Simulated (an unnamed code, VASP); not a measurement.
# Two plane-wave programs on InAs3

```
CELL_PARAMETERS angstrom
3.75309 0.00000 0.00000
-1.87654 3.25027 0.00000
0.00000 0.00000 8.38810
ATOMIC_POSITIONS crystal
In 0.00000 0.00000 0.50000
As 0.00000 0.00000 0.72444
As 0.00000 0.00000 0.27556
As 0.00000 0.00000 0.00000
```

Alike in both runs: task relaxation of cell and atoms; functional PBE; k mesh 6 × 6 × 2; occupations gaussian, width 0.1 eV; no spin polarisation.

|  | VASP | unnamed code |
| --- | --- | --- |
| version | VASP 6.6.1 | unnamed code |
| potentials or method | VASP PAW PBE potentials, release 64 (In_d, As), cutoff 600 eV | scalar-relativistic, plane waves, PAW |
| valence electrons in the cell | 28 | 58 |

|  | VASP | unnamed code | unnamed code less VASP |
| --- | --- | --- | --- |
| gap on the k mesh at the Fermi level, each at its own relaxed structure (eV) | none | none | - |
| relaxed volume (Å³/atom) | 21.72 | 21.69 | -0.031 |
| relaxed cell length with the largest relative difference (Å) | 2.996 | 2.994 | -0.0016 |

A gap of «none» marks a metal or a gap that the smearing closes. VASP's potentials hold 28 valence electrons a cell and the unnamed code's 58, so a difference there can come from the potentials and not from the codes.

The k mesh is coarse, so the values compare programs but aren't converged. Noted on VASP's run: the volume moved by over 15 %.

Time and hardware:

|  | VASP | unnamed code |
| --- | --- | --- |
| wall time | not given | 92 s |
| run on | 1 core | 1 thread |
| processor | Intel Xeon 8259CL | Intel Xeon at 2.7 GHz |
| launch command | `mpirun -np 1 vasp_std > vasp.out` | `dft run input.yaml --threads 1 --pin off --max-ram 2560MiB --backend cpu --events-out ev --progress --plain --runs-dir out` |

Each time is that of a single run on a shared host, so it is rough. The unnamed code's time covers its whole relaxation, of 15 steps. The unnamed code was a development build.
